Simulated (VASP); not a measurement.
# SiO2 (P3_221) in VASP: single point with PBE

Aim: the single point of SiO2 with PBE.

All numbers are computed with VASP 6.6.1; they aren't measurements. Logs are shortened: lines on timing, memory, paths and dates and some standing lists are left out, and cuts for length are marked.

**1. The cell of the first run**

The structure is trigonal, space group P3_221 (No. 154). The conventional cell has a = 5.021 Å, b = 5.021 Å, c = 5.509 Å, α = 90.00°, β = 90.00°, γ = 120.00°. Si (site symmetry 2) has 4 O at 1.63 Å within 2.2 Å. Within 2.2 Å of O (site symmetry 1) lie 2 Si at 1.63 Å.

**2. Single point, PBE**

File INCAR:

```
SYSTEM = SiO2
  PREC = Accurate
  ENCUT = 600
  EDIFF = 1E-6
  ISMEAR = -1
  SIGMA = 0.01
  LREAL = .FALSE.
  LASPH = .TRUE.
  NELM = 120
  ALGO = Normal
  ISIF = 2
  LWAVE = .FALSE.
  LCHARG = .FALSE.
  GGA = PE
  NBANDS = 34
  GGA_COMPAT = .FALSE.
```

File KPOINTS:

```
Automatic mesh
0
G
  7 7 5
  0 0 0
```

File POSCAR:

```
SiO2
1.0
    5.0208190287      0.0000000000      0.0000000000
   -2.5104095144      4.3481568267      0.0000000000
    0.0000000000      0.0000000000      5.5092742089
Si O
3 6
Direct
    0.0000000003      0.4764746701      0.3333333300
    0.5235253400      0.5235253398     -0.0000000001
    0.4764746701     -0.0000000001      0.6666666701
    0.1585800905      0.7441371901      0.5388505000
    0.5855571005      0.8414199100      0.8721838300
    0.2558628102      0.4144428999      0.2055171699
    0.4144429003      0.2558628100      0.7944828301
    0.8414199100      0.5855570996      0.1278161698
    0.7441371900      0.1585800897      0.4611495000
```

Potentials or basis: VASP PAW PBE potentials, release 64 (Si, O).

On the command line:

```bash
$ cat potpaw_PBE.64/Si/POTCAR potpaw_PBE.64/O/POTCAR > POTCAR
$ mpirun -np 1 vasp_std > vasp.out
```

OUTCAR:

```text
SYSTEM = SiO2
   PREC = Accurate
   ENCUT = 600
   EDIFF = 1E-6
   ISMEAR = -1
   LREAL = .FALSE.
   LASPH = .TRUE.
   NELM = 120
   ISIF = 2
   GGA = PE

 ion  position               nearest neighbor table
   1  0.000  0.476  0.333-   6 1.63   9 1.63   8 1.63   4 1.63   2 3.12   2 3.12   3 3.12   3 3.12

   2  0.524  0.524  1.000-   5 1.63   8 1.63   7 1.63   6 1.63   3 3.12   1 3.12   3 3.12   1 3.12

   3  0.476  1.000  0.667-   7 1.63   4 1.63   5 1.63   9 1.63   2 3.12   2 3.12   1 3.12   1 3.12

   4  0.159  0.744  0.539-   3 1.63   1 1.63
   5  0.586  0.841  0.872-   2 1.63   3 1.63
   6  0.256  0.414  0.206-   1 1.63   2 1.63
   7  0.414  0.256  0.794-   3 1.63   2 1.63
   8  0.841  0.586  0.128-   2 1.63   1 1.63
   9  0.744  0.159  0.461-   1 1.63   3 1.63

  LATTYP: Found a hexagonal cell.
 ALAT       =     5.0208190287
 C/A-ratio  =     1.0972859562

  Lattice vectors:

 A1 = (   5.0208190287,   0.0000000000,   0.0000000000)
 A2 = (  -2.5104095144,   4.3481568267,   0.0000000000)
 A3 = (   0.0000000000,   0.0000000000,   5.5092742089)

Analysis of symmetry for initial positions (statically):
=====================================================================
 Subroutine PRICEL returns:
 Original cell was already a primitive cell.

 Routine SETGRP: Setting up the symmetry group for a
 hexagonal supercell.

 Subroutine GETGRP returns: Found  6 space group operations
 (whereof  2 operations were pure point group operations)
 out of a pool of 24 trial point group operations.

The static configuration has the point symmetry C_2 .
 The point group associated with its full space group is D_3 .

Analysis of symmetry for dynamics (positions and initial velocities):
=====================================================================
 Subroutine PRICEL returns:
 Original cell was already a primitive cell.

 Routine SETGRP: Setting up the symmetry group for a
 hexagonal supercell.

 Subroutine GETGRP returns: Found  6 space group operations
 (whereof  2 operations were pure point group operations)
 out of a pool of 24 trial point group operations.

The dynamic configuration has the point symmetry C_2 .
 The point group associated with its full space group is D_3 .

 Subroutine INISYM returns: Found  6 space group operations
 (whereof  2 operations are pure point group operations),
 and found     1 'primitive' translations

----------------------------------------------------------------------------------------

                                     Primitive cell

  volume of cell :     120.2747

  direct lattice vectors                    reciprocal lattice vectors
     5.020819029  0.000000000  0.000000000     0.199170692  0.114991253  0.000000000
    -2.510409514  4.348156827  0.000000000     0.000000000  0.229982505  0.000000000
     0.000000000  0.000000000  5.509274209     0.000000000  0.000000000  0.181512113

  length of vectors
     5.020819029  5.020819029  5.509274209     0.229982505  0.229982505  0.181512113

  position of ions in fractional coordinates (direct lattice)
     0.000000000  0.476474670  0.333333330
     0.523525340  0.523525340  1.000000000
     0.476474670  1.000000000  0.666666670
     0.158580091  0.744137190  0.538850500
     0.585557100  0.841419910  0.872183830
     0.255862810  0.414442900  0.205517170
     0.414442900  0.255862810  0.794482830
     0.841419910  0.585557100  0.127816170
     0.744137190  0.158580090  0.461149500

  ion indices of the primitive-cell ions
   primitive index   ion index
                 1           1
                 2           2
                 3           3
                 4           4
                 5           5
                 6           6
                 7           7
                 8           8
                 9           9

----------------------------------------------------------------------------------------

 KPOINTS: Automatic mesh

Automatic generation of k-mesh.
 Grid dimensions read from file:
 generate k-points for:    7    7    5

 Generating k-lattice:

  Cartesian coordinates                     Fractional coordinates (reciprocal lattice)
     0.028452956  0.016427322  0.000000000     0.142857143  0.000000000  0.000000000
     0.000000000  0.032854644  0.000000000     0.000000000  0.142857143  0.000000000
     0.000000000  0.000000000  0.036302423     0.000000000  0.000000000  0.200000000

  Length of vectors
     0.032854644  0.032854644  0.036302423

  Shift w.r.t. Gamma in fractional coordinates (k-lattice)
     0.000000000  0.000000000  0.000000000

 Subroutine IBZKPT returns following result:
 ===========================================

 Found     32 irreducible k-points:

 Following reciprocal coordinates:
            Coordinates               Weight
  0.000000  0.000000  0.000000      1.000000
  0.142857 -0.000000  0.000000      6.000000
  0.285714  0.000000  0.000000      6.000000
  0.428571  0.000000  0.000000      6.000000
  0.142857  0.142857  0.000000      6.000000
  0.285714  0.142857  0.000000     12.000000
[... 16 lines left out ...]
  0.000000  0.142857  0.400000      6.000000
  0.285714  0.000000  0.400000      6.000000
 [... further k-points ...]
   k-points           NKPTS =     32   k-points in BZ     NKDIM =     32   number of bands    NBANDS=     34
   number of dos      NEDOS =    301   number of ions     NIONS =      9
   total plane-waves  NPLWV =  76800
   dimension x,y,z NGX =    40 NGY =   40 NGZ =   48
   dimension x,y,z NGXF=    80 NGYF=   80 NGZF=   96
   ions per type =               3   6
   NGX,Y,Z   is equivalent  to a cutoff of  13.24, 13.24, 14.48 a.u.
   NGXF,Y,Z  is equivalent  to a cutoff of  26.49, 26.49, 28.97 a.u.
 SYSTEM =  SiO2
   PREC   = accura    normal or accurate (medium, high low for compatibility)
   ISTART =      0    job   : 0-new  1-cont  2-samecut
   ICHARG =      2    charge: 1-file 2-atom 10-const
   ISPIN  =      1    spin polarized calculation?
   LNONCOLLINEAR =      F non collinear calculations
   LSORBIT =      F    spin-orbit coupling
   LASPH  =      T    aspherical Exc in radial PAW
   ENCUT  =  600.0 eV  44.10 Ry    6.64 a.u.  10.03 10.03 11.00*2*pi/ulx,y,z
   NELM   =    120;   NELMIN=  2; NELMDL= -5     # of ELM steps
   EDIFF  = 0.1E-05   stopping-criterion for ELM
   LREAL  =      F    real-space projection
   EDIFFG = 0.1E-04   stopping-criterion for IOM
   NSW    =      0    number of steps for IOM
   IBRION =     -1    ionic relax: 0-MD 1-quasi-New 2-CG
   NFREE  =      0    steps in history (QN), initial steepest desc. (CG)
   ISIF   =      2    stress and relaxation
   ISYM   =      2    0-nonsym 1-usesym 2-fastsym
   POTIM  = 0.5000    time-step for ionic-motion
   TEBEG  =    0.0;   TEEND  =   0.0 temperature during run
   PSTRESS=    0.0 pullay stress
   NELECT =      48.0000    total number of electrons
   NUPDOWN=      -1.0000    fix difference up-down
   EMIN   =  10.00;   EMAX   =-10.00  energy-range for DOS
   EFERMI =   0.00;   METHOD = LEGACY
   ISMEAR =    -1;   SIGMA  =   0.01  broadening in eV -4-tet -1-fermi 0-gaus
   EFERMI_NEDOS =   21; number of points for ismear=-14 and -15
   IALGO  =     38    algorithm
   IMIX   =      4    mixing-type and parameters
     AMIX     =   0.40;   BMIX     =  1.00
     AMIX_MAG =   1.60;   BMIX_MAG =  1.00
  volume/ion in A,a.u.               =      13.36        90.18
  Fermi-wavevector in a.u.,A,eV,Ry     =   1.205306  2.277697 19.766023  1.452762
  Thomas-Fermi vector in A             =   2.341006
   LORBIT       =      0    0 simple, 1 ext, 2 COOP (PROOUT), +10 PAW based schemes
   GGA     = PE    functional components
   LHFCALC =     F    Hartree Fock is set to
   AEXX    =    0.0000 exact exchange contribution
   IVDW    =     0    specifies the selected vdW correction
   LEPSILON=     F    determine dielectric tensor
   LRPA    =     F    only Hartree local field effects (RPA)
 non-spin polarized calculation
  energy-cutoff  :      600.00
  volume of cell :      120.27
 maximum number of plane-waves:      4034
   NGX = 21   NGY = 21   NGZ = 23

 number of electron      47.9999995 magnetization

 Free energy of the ion-electron system (eV)
  ---------------------------------------------------
  ext. energy  EPLUGINS =         0.00000000
  ---------------------------------------------------
  free energy    TOTEN  =       -71.16846319 eV

  energy without entropy =      -71.16846319  energy(sigma->0) =      -71.16846319

 E-fermi :   0.8330     XC(G=0):  -8.8977

 val. band max:        0.6242191924   @ k =   0.2857   0.2857   0.0000
 cond. band min:       6.3114163409   @ k =   0.0000   0.0000   0.0000
 fundamental gap:      5.6871971485
 Fermi energy:         0.8329656186

 k-point     1 :       0.0000    0.0000    0.0000
  band No.  band energies     occupation
      1     -18.6106      2.00000
      2     -17.1716      2.00000
      3     -17.1716      2.00000
      4     -16.5747      2.00000
      5     -16.5380      2.00000
      6     -16.5380      2.00000
[... 26 lines left out ...]
     33      13.2325      0.00000
     34      13.2401      0.00000

 k-point     2 :       0.1429   -0.0000    0.0000
  band No.  band energies     occupation
      1     -18.5548      2.00000
      2     -17.2398      2.00000
      3     -17.1652      2.00000
      4     -16.5839      2.00000
      5     -16.5479      2.00000
      6     -16.5420      2.00000
[... 26 lines left out ...]
     33      12.9443      0.00000
     34      13.1065      0.00000

 k-point     3 :       0.2857    0.0000    0.0000
  band No.  band energies     occupation
      1     -18.3996      2.00000
      2     -17.4303      2.00000
      3     -17.1502      2.00000
      4     -16.5980      2.00000
      5     -16.5657      2.00000
      6     -16.5536      2.00000
[... 26 lines left out ...]
     33      12.7387      0.00000
     34      13.0856      0.00000
[... 704 lines left out ...]
 k-point    23 :       0.0000    0.1429    0.4000
  band No.  band energies     occupation
      1     -18.2853      2.00000
      2     -17.9715      2.00000
      3     -16.6832      2.00000
      4     -16.5706      2.00000
      5     -16.5578      2.00000
      6     -16.5352      2.00000
[... 26 lines left out ...]
     33      12.5651      0.00000
     34      12.9566      0.00000

 k-point    24 :       0.2857    0.0000    0.4000
  band No.  band energies     occupation
      1     -18.1889      2.00000
      2     -17.8830      2.00000
      3     -16.9089      2.00000
      4     -16.5976      2.00000
      5     -16.5652      2.00000
      6     -16.5494      2.00000
[... 26 lines left out ...]
     33      12.4108      0.00000
     34      12.4619      0.00000

 [... further k-points ...]
[... 5 lines left out ...]
  --------------------------------------------------------------------------------------
  -------------------------------------------------------------------------------------
  Total       -0.1662702     -0.1662702     -0.1373904      0.0000000      0.0000000     -0.0000000
  in kB       -2.2148830     -2.2148830     -1.8301759      0.0000000      0.0000000     -0.0000000
  external PRESSURE =      -2.0866473 kB  Pullay stress =       0.0000000 kB

 VOLUME and BASIS-vectors are now :
 -----------------------------------------------------------------------------
  energy-cutoff  :      600.00
  volume of cell :      120.27
      direct lattice vectors                 reciprocal lattice vectors
     5.020819029  0.000000000  0.000000000     0.199170692  0.114991253  0.000000000
    -2.510409514  4.348156827  0.000000000     0.000000000  0.229982505  0.000000000
     0.000000000  0.000000000  5.509274209     0.000000000  0.000000000  0.181512113

 POSITION                                       TOTAL-FORCE (eV/Angst)
 -----------------------------------------------------------------------------------
     -1.19615      2.07179      1.83642         0.006364     -0.011022      0.000000
      1.31426      2.27637      5.50927         0.006364      0.011022      0.000000
     -0.11812      4.34816      3.67285        -0.012728     -0.000000      0.000000
     -1.07189      3.23563      2.96868         0.015692     -0.003773     -0.006597
      0.82767      3.65863      4.80510        -0.011114     -0.011703     -0.006597
      0.24422      1.80206      1.13225        -0.004578      0.015476     -0.006597
      1.43852      1.11253      4.37702         0.015692      0.003773      0.006597
      2.75463      2.54609      0.70417        -0.004578     -0.015476      0.006597
      3.33808      0.68953      2.54060        -0.011114      0.011703      0.006597
 -----------------------------------------------------------------------------------
    total drift:                                0.000048      0.000184     -0.000001

  FREE ENERGIE OF THE ION-ELECTRON SYSTEM (eV)
  ---------------------------------------------------
  free  energy   TOTEN  =       -71.1684631898 eV

  energy  without entropy=      -71.1684631898  energy(sigma->0) =      -71.16846319
```

Wall time 5.1 min (1 thread of Intel Xeon 8259CL, shared host); peak memory 0.32 GiB.

Results:

```yaml
Free_energy: -71.1685 eV
Pressure: -0.2 GPa
Largest_force: 0.017 eV/Å
Band_gap_on_the_k_mesh: 5.69 eV (least direct gap 6.01 eV)
```

Forces in eV/Å, atoms in the order of the input:
```
Si   0.006 -0.011  0.000
Si   0.006  0.011  0.000
Si  -0.013  0.000  0.000
O    0.016 -0.004 -0.007
O   -0.011 -0.012 -0.007
O   -0.005  0.015 -0.007
O    0.016  0.004  0.007
O   -0.005 -0.015  0.007
O   -0.011  0.012  0.007
```

A k mesh can miss the band edges.
